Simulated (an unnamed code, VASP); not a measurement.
**One calculation of MoS2, two programs**

Contents of INCAR:

```
SYSTEM = MoS2
PREC = Accurate
ENCUT = 520
EDIFF = 1E-8
ISMEAR = -1
SIGMA = 0.05
LREAL = .False.
LASPH = .True.
NELM = 100
ALGO = Normal
ISIF = 2
LWAVE = .False.
LCHARG = .False.
LEFG = .True.
NBANDS = 20
```

KPOINTS

```
regular mesh
0
Gamma
  15 15 15
  0 0 0
```

The input POSCAR:

```
MoS2
1.0
    1.5601261102      0.9007392297      6.0405721524
   -1.5601261102      0.9007392297      6.0405721524
    0.0000000000     -1.8014784593      6.0405721524
Mo S
1 2
Direct
    0.0000000000      0.0000000000      0.0000000000
    0.7484000000      0.7484000000      0.7484000000
    0.5849000000      0.5849000000      0.5849000000
```

Input for the unnamed code:

```yaml
crystal:
  lattice:
    - [1.5601261102, 0.9007392297, 6.0405721524]
    - [-1.5601261102, 0.9007392297, 6.0405721524]
    - [0.0, -1.8014784593, 6.0405721524]
  atoms:
    - { symbol: Mo, position: [0.0, 0.0, 0.0] }
    - { symbol: S, position: [0.7484, 0.7484, 0.7484] }
    - { symbol: S, position: [0.5849, 0.5849, 0.5849] }
kpoints:
  mp_grid: { grid: [15, 15, 15] }
scf:
  occupations: { method: fermi_dirac, width: 0.05 }
hamiltonian:
  xc: lda
  pseudopotentials: { kind: paw }
output:
  forces: true
  stress: true
  eigenvalues: true
  efg: { contact_densities: true }
  write_density: true
  write_potential: true
  elf: true
  volumetric_format: npy
```

Change from the starting cell: volume scaled by 0.96, PAW files.

Alike in both runs: task electric field gradients; functional LDA; k mesh 15 × 15 × 15; occupations fermi-dirac, width 0.05 eV; no spin polarisation.

|  | VASP | unnamed code |
| --- | --- | --- |
| version | VASP 6.6.1 | unnamed code |
| potentials or method | VASP PAW LDA potentials, release 64 (Mo_sv, S) | PAW with the unnamed code's default frozen-core files, scalar-relativistic |
| plane-wave cutoff (eV) | 520 | 420 |
| valence electrons in the cell | 26 | 26 |

```csv
,VASP,unnamed code,unnamed code less VASP
pressure (GPa),8.8,8.7,-0.10
"traceless stress, the component that is largest in VASP (GPa)",5.41,5.47,+0.056
rms of the force components (eV/Å),0.770,0.764,-0.0054
size of Vzz on the site where it differs most (V/Å²),101.4,96.9,-4.48
```

LDA's correlation is that of Perdew and Zunger in VASP and of Perdew and Wang (1992) in the unnamed code. Atom by atom the forces differ by 0.005 eV/Å (rms over components).

Time and hardware:

- unnamed code: 27 s of wall time on 1 thread of an Intel Xeon Platinum 8488C (Sapphire Rapids), started by `dft run input.yaml --threads 1 --pin off --max-ram 4096MiB --backend cpu --events-out ev --progress --plain --runs-dir out`.

Each time is that of a single run on a shared host, so it is rough. A run may also have computed things that aren't shown. The unnamed code was a development build. These times show the scale of the cost.
